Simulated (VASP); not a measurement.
A run of VASP 6.6.1 is set up as follows.

POSCAR

```
Ga2O3
1.0
    2.5287808758      1.4599923194      4.5409449893
   -2.5287808758      1.4599923194      4.5409449893
    0.0000000000     -2.9199846388      4.5409449893
Ga O
4 6
Direct
    0.3558404619      0.3558404619      0.3558404619
    0.1441595381      0.1441595381      0.1441595381
    0.6441595381      0.6441595381      0.6441595381
    0.8558404619      0.8558404619      0.8558404619
    0.5531316629      0.9468683371      0.2500000000
    0.2500000000      0.5531316629      0.9468683371
    0.9468683371      0.2500000000      0.5531316629
    0.4468683371      0.0531316629      0.7500000000
    0.7500000000      0.4468683371      0.0531316629
    0.0531316629      0.7500000000      0.4468683371
```

INCAR.step1

```
SYSTEM = Ga2O3
PREC = Accurate
ENCUT = 660
ISMEAR = -1
SIGMA = 0.02
LREAL = .FALSE.
LASPH = .TRUE.
NELM = 120
GGA = PE
ALGO = Normal
EDIFF = 1E-5
LWAVE = .TRUE.
LCHARG = .FALSE.
GGA_COMPAT = .FALSE.
IBRION = 2
ISIF = 3
EDIFFG = -0.005
NELMIN = 4
NSW = 100
KPAR = 4
```

File INCAR.step2:

```
SYSTEM = Ga2O3
PREC = Accurate
ENCUT = 660
EDIFF = 1E-7
ISMEAR = -1
SIGMA = 0.02
LREAL = .FALSE.
LASPH = .TRUE.
NELM = 120
ALGO = Normal
ISIF = 3
LWAVE = .FALSE.
LCHARG = .FALSE.
METAGGA = R2SCAN
LMIXTAU = .TRUE.
IBRION = 2
NSW = 80
EDIFFG = -0.005
ISTART = 1
GGA_COMPAT = .FALSE.
NELMIN = 4
KPAR = 4
```

KPOINTS

```
Automatic mesh
0
G
  6 6 6
  0 0 0
```

Potentials or basis: VASP PAW PBE potentials, release 64 (Ga_d, O).

Run with:

```sh
$ cat potpaw_PBE.64/Ga_d/POTCAR potpaw_PBE.64/O/POTCAR > POTCAR
$ cp INCAR.step1 INCAR
$ mpirun -np 4 vasp_std > vasp.out
$ cp INCAR.step2 INCAR
$ mpirun -np 4 vasp_std > vasp.out
```

**Question.** Estimate the band gap on the k mesh.

**Answer.** 3.48 eV (least direct gap 3.73 eV).

**Question.** Predict the relaxed volume.

**Answer.** 9.70 Å³/atom.

**Question.** Predict the relaxed cell.

**Answer.** a = 5.334 Å, b = 5.334 Å, c = 5.334 Å, α = 55.85°, β = 55.85°, γ = 55.85°.

Step by step:
| step | energy change (eV) | largest force (eV/Å) | pressure (GPa) | volume (Å³) |
| --- | --- | --- | --- | --- |
| 1 | 0.0000 | 0.0842 | -7.93 | 100.59 |
| 2 | 0.0057 | 0.0539 | 9.53 | 93.51 |
| 3 | -0.0940 | 0.0673 | 0.08 | 96.99 |
| 4 | -0.0939 | 0.0677 | -0.09 | 97.07 |
| 5 | -0.0947 | 0.0218 | -0.10 | 97.05 |
| 6 | -0.0947 | 0.0155 | -0.10 | 97.05 |
| 7 | -0.0947 | 0.0130 | -0.10 | 97.05 |
| 8 | -0.0947 | 0.0113 | -0.10 | 97.05 |
| 9 | -0.0949 | 0.0063 | 0.11 | 96.97 |
| 10 | -0.0949 | 0.0067 | 0.11 | 96.97 |
| 11 | -0.0949 | 0.0034 | 0.02 | 97.01 |

Caveat: the PAW data sets were made with another functional, which shifts forces and pressure a little. A k mesh can miss the band edges.

The r2SCAN cell relaxation behind this (10 atoms in its input) took 50 min of wall time on 4 MPI ranks of Intel Xeon Platinum 8259CL (Skylake/Cascade Lake). The host was shared, so the time is rough.
